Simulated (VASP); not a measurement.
# Zn (Immm) in VASP: further runs, part 2 of 2

VASP 6.6.1.

## Step 3: Single point, PBEsol (normal strain along x -0.0400, normal strain along z +0.0400)

File INCAR:

```
SYSTEM = Zn
PREC = Accurate
ENCUT = 520
EDIFF = 1E-6
ISMEAR = 0
SIGMA = 0.15
LREAL = .FALSE.
LASPH = .TRUE.
NELM = 60
ALGO = Fast
ISIF = 2
LWAVE = .FALSE.
LCHARG = .TRUE.
GGA = PS
LELF = .TRUE.
LVHAR = .TRUE.
NBANDS = 12
```

File KPOINTS:

```
regular mesh
0
G
  20 20 20
  0 0 0
```

File POSCAR:

```
Zn
1.0
   -1.4688715212      1.5300745013      1.5912774814
    1.4688715212     -1.5300745013      1.5912774814
    1.4688715212      1.5300745013     -1.5912774814
Zn
1
Direct
    0.0000000000      0.0000000000      0.0000000000
```

Potentials or basis: VASP PAW PBE potentials, release 64 (Zn).

Started as:

```
> cat potpaw_PBE.64/Zn/POTCAR > POTCAR
> mpirun -np 1 vasp_std > vasp.out
```

OUTCAR:

```text
SYSTEM = Zn
   PREC = Accurate
   ENCUT = 520
   EDIFF = 1E-6
   ISMEAR = 0
   LREAL = .FALSE.
   LASPH = .TRUE.
   NELM = 60
   ISIF = 2
   GGA = PS

 ion  position               nearest neighbor table
   1  0.000  0.000  0.000-

  LATTYP: Found a body centered orthorhombic cell.
 ALAT       =     2.9377430424
 B/A-ratio  =     1.0416666667
 C/A-ratio  =     1.0833333334

  Lattice vectors:

 A1 = (  -1.4688715212,   1.5300745013,   1.5912774814)
 A2 = (   1.4688715212,  -1.5300745013,   1.5912774814)
 A3 = (   1.4688715212,   1.5300745013,  -1.5912774814)

Analysis of symmetry for initial positions (statically):
=====================================================================
 Subroutine PRICEL returns:
 Original cell was already a primitive cell.

 Routine SETGRP: Setting up the symmetry group for a
 body centered orthorhombic supercell.

 Subroutine GETGRP returns: Found  8 space group operations
 (whereof  8 operations were pure point group operations)
 out of a pool of  8 trial point group operations.

The static configuration has the point symmetry D_2h.

Analysis of symmetry for dynamics (positions and initial velocities):
=====================================================================
 Subroutine PRICEL returns:
 Original cell was already a primitive cell.

 Routine SETGRP: Setting up the symmetry group for a
 body centered orthorhombic supercell.

 Subroutine GETGRP returns: Found  8 space group operations
 (whereof  8 operations were pure point group operations)
 out of a pool of  8 trial point group operations.

The dynamic configuration has the point symmetry D_2h.

 Subroutine INISYM returns: Found  8 space group operations
 (whereof  8 operations are pure point group operations),
 and found     1 'primitive' translations

----------------------------------------------------------------------------------------

                                     Primitive cell

  volume of cell :      14.3055

  direct lattice vectors                    reciprocal lattice vectors
    -1.468871521  1.530074501  1.591277481     0.000000000  0.326781473  0.314212955
     1.468871521 -1.530074501  1.591277481     0.340397368  0.000000000  0.314212955
     1.468871521  1.530074501 -1.591277481     0.340397368  0.326781473  0.000000000

  length of vectors
     2.651579821  2.651579821  2.651579821     0.453338629  0.463249554  0.471864917

  position of ions in fractional coordinates (direct lattice)
     0.000000000  0.000000000  0.000000000

  ion indices of the primitive-cell ions
   primitive index   ion index
                 1           1

----------------------------------------------------------------------------------------

 KPOINTS: regular mesh

Automatic generation of k-mesh.
 Grid dimensions read from file:
 generate k-points for:   20   20   20

 Generating k-lattice:

  Cartesian coordinates                     Fractional coordinates (reciprocal lattice)
     0.000000000  0.016339074  0.015710648     0.050000000 -0.000000000  0.000000000
     0.017019868  0.000000000  0.015710648    -0.000000000  0.050000000  0.000000000
     0.017019868  0.016339074  0.000000000     0.000000000  0.000000000  0.050000000

  Length of vectors
     0.022666931  0.023162478  0.023593246

  Shift w.r.t. Gamma in fractional coordinates (k-lattice)
     0.000000000  0.000000000  0.000000000

 Subroutine IBZKPT returns following result:
 ===========================================

 Found   1166 irreducible k-points:

 Following reciprocal coordinates:
            Coordinates               Weight
  0.000000  0.000000  0.000000      1.000000
  0.050000  0.000000 -0.000000      4.000000
  0.100000 -0.000000  0.000000      4.000000
  0.150000  0.000000  0.000000      4.000000
  0.200000 -0.000000  0.000000      4.000000
  0.250000  0.000000  0.000000      4.000000
[... 16 lines left out ...]
 -0.450000  0.050000 -0.000000      8.000000
 -0.400000  0.050000  0.000000      8.000000
 [... further k-points ...]
   k-points           NKPTS =   1166   k-points in BZ     NKDIM =   1166   number of bands    NBANDS=     12
   number of dos      NEDOS =    301   number of ions     NIONS =      1
   total plane-waves  NPLWV =   8000
   dimension x,y,z NGX =    20 NGY =   20 NGZ =   20
   dimension x,y,z NGXF=    40 NGYF=   40 NGZF=   40
   ions per type =               1
   NGX,Y,Z   is equivalent  to a cutoff of  12.54, 12.54, 12.54 a.u.
   NGXF,Y,Z  is equivalent  to a cutoff of  25.08, 25.08, 25.08 a.u.
 SYSTEM =  Zn
   PREC   = accura    normal or accurate (medium, high low for compatibility)
   ISTART =      0    job   : 0-new  1-cont  2-samecut
   ICHARG =      2    charge: 1-file 2-atom 10-const
   ISPIN  =      1    spin polarized calculation?
   LNONCOLLINEAR =      F non collinear calculations
   LSORBIT =      F    spin-orbit coupling
   LASPH  =      T    aspherical Exc in radial PAW
   ENCUT  =  520.0 eV  38.22 Ry    6.18 a.u.   4.93  4.93  4.93*2*pi/ulx,y,z
   NELM   =     60;   NELMIN=  2; NELMDL= -5     # of ELM steps
   EDIFF  = 0.1E-05   stopping-criterion for ELM
   LREAL  =      F    real-space projection
   EDIFFG = 0.1E-04   stopping-criterion for IOM
   NSW    =      0    number of steps for IOM
   IBRION =     -1    ionic relax: 0-MD 1-quasi-New 2-CG
   NFREE  =      0    steps in history (QN), initial steepest desc. (CG)
   ISIF   =      2    stress and relaxation
   ISYM   =      2    0-nonsym 1-usesym 2-fastsym
   POTIM  = 0.5000    time-step for ionic-motion
   TEBEG  =    0.0;   TEEND  =   0.0 temperature during run
   PSTRESS=    0.0 pullay stress
   NELECT =      12.0000    total number of electrons
   NUPDOWN=      -1.0000    fix difference up-down
   EMIN   =  10.00;   EMAX   =-10.00  energy-range for DOS
   EFERMI =   0.00;   METHOD = LEGACY
   ISMEAR =     0;   SIGMA  =   0.15  broadening in eV -4-tet -1-fermi 0-gaus
   EFERMI_NEDOS =   21; number of points for ismear=-14 and -15
   IALGO  =     68    algorithm
   IMIX   =      4    mixing-type and parameters
     AMIX     =   0.40;   BMIX     =  1.00
     AMIX_MAG =   1.60;   BMIX_MAG =  1.00
  volume/ion in A,a.u.               =      14.31        96.54
  Fermi-wavevector in a.u.,A,eV,Ry     =   1.543954  2.917651 32.433504  2.383795
  Thomas-Fermi vector in A             =   2.649544
   LORBIT       =      0    0 simple, 1 ext, 2 COOP (PROOUT), +10 PAW based schemes
   GGA     = PS    functional components
   LHFCALC =     F    Hartree Fock is set to
   AEXX    =    0.0000 exact exchange contribution
   IVDW    =     0    specifies the selected vdW correction
   LEPSILON=     F    determine dielectric tensor
   LRPA    =     F    only Hartree local field effects (RPA)
 non-spin polarized calculation
 RMM-DIIS sequential band-by-band and
 Gauss-broadening in eV      SIGMA  =   0.15
  energy-cutoff  :      520.00
  volume of cell :       14.31
 maximum number of plane-waves:       400
   NGX =  9   NGY =  9   NGZ =  9

 number of electron      12.0000001 magnetization

 Free energy of the ion-electron system (eV)
  ---------------------------------------------------
  ext. energy  EPLUGINS =         0.00000000
  ---------------------------------------------------
  free energy    TOTEN  =        -1.50265241 eV

  energy without entropy =       -1.49944345  energy(sigma->0) =       -1.50104793

 E-fermi :   3.5508     XC(G=0): -12.0390

 val. band max:        3.5343753926   @ k =   0.3500   0.2500   0.0500
 cond. band min:       3.5512061447   @ k =   0.5000  -0.3000   0.3000
 fundamental gap:      0.0168307522
 Fermi energy:         3.5507563467

 k-point     1 :       0.0000    0.0000    0.0000
  band No.  band energies     occupation
      1      -7.5067      2.00000
      2      -4.5463      2.00000
      3      -4.4533      2.00000
      4      -4.3807      2.00000
      5      -3.9727      2.00000
      6      -3.8410      2.00000
      7      22.8489      0.00000
      8      22.9320      0.00000
      9      24.2053      0.00000
     10      24.5366      0.00000
     11      25.6019      0.00000
     12      25.7419      0.00000
[... 331 lines left out ...]
 k-point    24 :      -0.4000    0.0500    0.0000
  band No.  band energies     occupation
      1      -5.2202      2.00000
      2      -4.6658      2.00000
      3      -4.0502      2.00000
      4      -3.8900      2.00000
      5      -3.7161      2.00000
      6      -2.2648      2.00000
      7       5.9106      0.00000
      8      16.3729      0.00000
      9      17.6498      0.00000
     10      21.5719      0.00000
     11      22.9287      0.00000
     12      26.8048      0.00000

 [... further k-points ...]

------------------------ aborting loop because EDIFF is reached ----------------------------------------

  FORCE on cell =-STRESS in cart. coord.  units (eV):
  Direction    XX          YY          ZZ          XY          YZ          ZX
  --------------------------------------------------------------------------------------
  -------------------------------------------------------------------------------------
  Total       -0.1748018      0.0486435      0.2117828      0.0000000      0.0000000      0.0000000
  in kB      -19.5773597      5.4479463     23.7191400      0.0000000      0.0000000      0.0000000
  external PRESSURE =       3.1965755 kB  Pullay stress =       0.0000000 kB

 VOLUME and BASIS-vectors are now :
 -----------------------------------------------------------------------------
  energy-cutoff  :      520.00
  volume of cell :       14.31
      direct lattice vectors                 reciprocal lattice vectors
    -1.468871521  1.530074501  1.591277481     0.000000000  0.326781473  0.314212955
     1.468871521 -1.530074501  1.591277481     0.340397368  0.000000000  0.314212955
     1.468871521  1.530074501 -1.591277481     0.340397368  0.326781473  0.000000000

 POSITION                                       TOTAL-FORCE (eV/Angst)
 -----------------------------------------------------------------------------------
      0.00000      0.00000      0.00000         0.000000      0.000000      0.000000
 -----------------------------------------------------------------------------------
    total drift:                                0.000000     -0.000000      0.000000

  FREE ENERGIE OF THE ION-ELECTRON SYSTEM (eV)
  ---------------------------------------------------
  free  energy   TOTEN  =        -1.5026524140 eV

  energy  without entropy=       -1.4994434473  energy(sigma->0) =       -1.50104793
```

OSZICAR:

```text
N       E                     dE             d eps       ncg     rms          rms(c)
DAV:   1     0.414688621238E+02    0.41469E+02   -0.65698E+03 29216   0.161E+03
DAV:   2    -0.437475976096E+00   -0.41906E+02   -0.39326E+02 29148   0.214E+02
DAV:   3    -0.165499552275E+01   -0.12175E+01   -0.12155E+01 31860   0.363E+01
DAV:   4    -0.165754519891E+01   -0.25497E-02   -0.25496E-02 30744   0.160E+00
DAV:   5    -0.165754687627E+01   -0.16774E-05   -0.16773E-05 31404   0.402E-02    0.335E+00
RMM:   6    -0.151396335531E+01    0.14358E+00   -0.34231E-01 34405   0.788E+00    0.250E+00
RMM:   7    -0.150676508465E+01    0.71983E-02   -0.11090E-02 35619   0.160E+00    0.123E+00
RMM:   8    -0.150271525176E+01    0.40498E-02   -0.18131E-03 34029   0.378E-01    0.737E-02
RMM:   9    -0.150266262357E+01    0.52628E-04   -0.50459E-04 36490   0.349E-01    0.645E-02
RMM:  10    -0.150265233368E+01    0.10290E-04   -0.29777E-05 35993   0.627E-02    0.520E-03
RMM:  11    -0.150265241402E+01   -0.80342E-07   -0.25348E-06 27627   0.168E-02
   1 F= -.15026524E+01 E0= -.15010479E+01  d E =-.320897E-02
```

Wall time 2 min (1 thread of Intel Xeon Platinum 8259CL at 2.50GHz (Skylake/Cascade Lake), shared host); peak memory 0.29 GiB.

What came out:

| Quantity | Value |
| --- | --- |
| Free energy | -1.5027 eV |
| Pressure | 0.3 GPa |
| Band gap on the k mesh | zero (bands 6 and 7 overlap by 4.59 eV) |

Stress tensor (GPa, compression positive):
```
-1.96  0.00  0.00
 0.00  0.54  0.00
 0.00  0.00  2.37
```

Levels at points of the mesh, in eV from the Fermi level:
| k point | band 3 | band 4 | band 5 | band 6 | band 7 | band 8 | band 9 | band 10 |
| --- | --- | --- | --- | --- | --- | --- | --- | --- |
| (0.00, 0.00, 0.00) | -8.00 | -7.93 | -7.52 | -7.39 | 19.30 | 19.38 | 20.65 | 20.99 |
| (0.50, 0.00, 0.00) | -7.58 | -7.43 | -7.08 | -3.28 | -1.33 | 12.85 | 14.24 | 16.83 |
| (0.00, 0.50, 0.00) | -7.53 | -7.35 | -7.07 | -3.03 | -0.88 | 11.85 | 13.12 | 15.85 |
| (0.50, 0.50, 0.00) | -7.43 | -7.34 | -7.05 | -2.80 | -0.49 | 10.97 | 12.13 | 14.99 |
| (0.50, 0.50, 0.50) | -7.17 | -7.15 | -7.13 | 3.01 | 4.21 | 5.58 | 7.20 | 8.68 |

Caveat: the cell differs from its parent crystal (normal strain along x -0.0400, normal strain along z +0.0400); the PAW data sets were made with another functional, which shifts forces and pressure a little.

The gap in the log of VASP goes by the Fermi energy; the results here count the filled bands.